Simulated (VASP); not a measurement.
A run of VASP 6.6.1 is set up as follows.

File INCAR:

```
PREC = Accurate
ENCUT = 600
EDIFF = 1E-7
ISMEAR = -1
SIGMA = 0.02
LREAL = False
LASPH = True
NELM = 120
ALGO = Normal
ISIF = 3
LWAVE = False
LCHARG = False
GGA = PE
IBRION = 2
NSW = 100
EDIFFG = -0.01
GGA_COMPAT = False
NELMIN = 4
```

KPOINTS

```
regular mesh
0
Gamma
  6 6 6
```

File POSCAR:

```
YAl3N4
1.0
    4.6350755985      0.0000000000      0.0000000000
    0.0000000000      4.6350755985      0.0000000000
    0.0000000000      0.0000000000      4.6350755985
Y Al N
1 3 4
Direct
    0.0000000000      0.0000000000      0.0000000000
    0.0000000000      0.5000000000      0.5000000000
    0.5000000000      0.0000000000      0.5000000000
    0.5000000000      0.5000000000      0.0000000000
    0.2722684868      0.2722684868      0.7277315132
    0.2722684868      0.7277315132      0.2722684868
    0.7277315132      0.2722684868      0.2722684868
    0.7277315132      0.7277315132      0.7277315132
```

Potentials or basis: VASP PAW PBE potentials, release 64 (Y_sv, Al, N).

Command:

```console
$ cat potpaw_PBE.64/Y_sv/POTCAR potpaw_PBE.64/Al/POTCAR potpaw_PBE.64/N/POTCAR > POTCAR
$ mpirun -np 1 vasp_std > vasp.out
```

Question: What does it give for the band gap on the k mesh?

Answer: 2.34 eV (least direct gap 3.05 eV).

Question: What does it give for the relaxed cell?

Answer: a = 4.628 Å, b = 4.628 Å, c = 4.628 Å, α = 90.00°, β = 90.00°, γ = 90.00°.

Question: Predict the space group after relaxing (to 0.1 Å).

Answer: P-43m (No. 215).

Question: Estimate the relaxed volume.

Answer: 12.39 Å³/atom.

Final structure:
```cif
data_structure
_symmetry_space_group_name_H-M 'P 1'
_symmetry_Int_Tables_number 1
_cell_length_a 4.6284
_cell_length_b 4.6284
_cell_length_c 4.6284
_cell_angle_alpha 90.000
_cell_angle_beta 90.000
_cell_angle_gamma 90.000
_cell_volume 99.15
loop_
_atom_site_label
_atom_site_type_symbol
_atom_site_fract_x
_atom_site_fract_y
_atom_site_fract_z
_atom_site_occupancy
Y1 Y 0.00000 0.00000 0.00000 1
Al1 Al 0.00000 0.50000 0.50000 1
Al2 Al 0.50000 0.00000 0.50000 1
Al3 Al 0.50000 0.50000 0.00000 1
N1 N 0.27217 0.27217 0.72783 1
N2 N 0.27217 0.72783 0.27217 1
N3 N 0.72783 0.27217 0.27217 1
N4 N 0.72783 0.72783 0.72783 1
```

A k mesh can miss the band edges.

Time and hardware: the PBE cell relaxation behind this (8 atoms in its input) took 3 min of wall time on one MPI rank of Intel Xeon 8481C. The host was shared, so the time is rough.
